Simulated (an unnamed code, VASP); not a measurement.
## One calculation of Mg, two programs

```
Mg
1.0
     5.25708    0.00000    0.00000
     0.00000    5.71404    0.00000
    -2.35809    0.00000    5.19838
Mg
6
Direct
  0.00000 0.00000 0.00000
  0.00000 0.50000 0.50000
  0.42500 0.36000 0.26500
  0.57500 0.86000 0.23500
  0.57500 0.64000 0.73500
  0.42500 0.14000 0.76500
```

Alike in both runs: task single point; functional PBE; k mesh 4 × 4 × 4; occupations gaussian, width 0.1 eV; no spin polarisation.

|  | VASP | unnamed code |
| --- | --- | --- |
| version | VASP 6.6.1 | unnamed code |
| potentials or method | VASP PAW PBE potentials, release 64 (Mg) | scalar-relativistic, plane waves, PAW |
| plane-wave cutoff (eV) | 520 | 420 |
| valence electrons in the cell | 12 | 60 |

The unnamed code gave:

```
gap on the k mesh at the Fermi level (eV)                     : none
pressure (GPa)                                                : 1.3
traceless stress, the component that is largest in VASP (GPa) : 3.29
rms of the force components (eV/Å)                            : 0.238
```

Question: Estimate VASP's values.

Answer: gap on the k mesh at the Fermi level (eV): none; pressure (GPa): 1.2; traceless stress, the component that is largest in VASP (GPa): 3.29; rms of the force components (eV/Å): 0.237.

Atom by atom the forces differ by 0.001 eV/Å (rms over components). A gap of «none» marks a metal or a gap that the smearing closes. With one functional, cell and mesh, what is left measures potentials, basis and numerics. VASP's potentials hold 12 valence electrons a cell and the unnamed code's 60, so a difference there can come from the potentials and not from the codes.
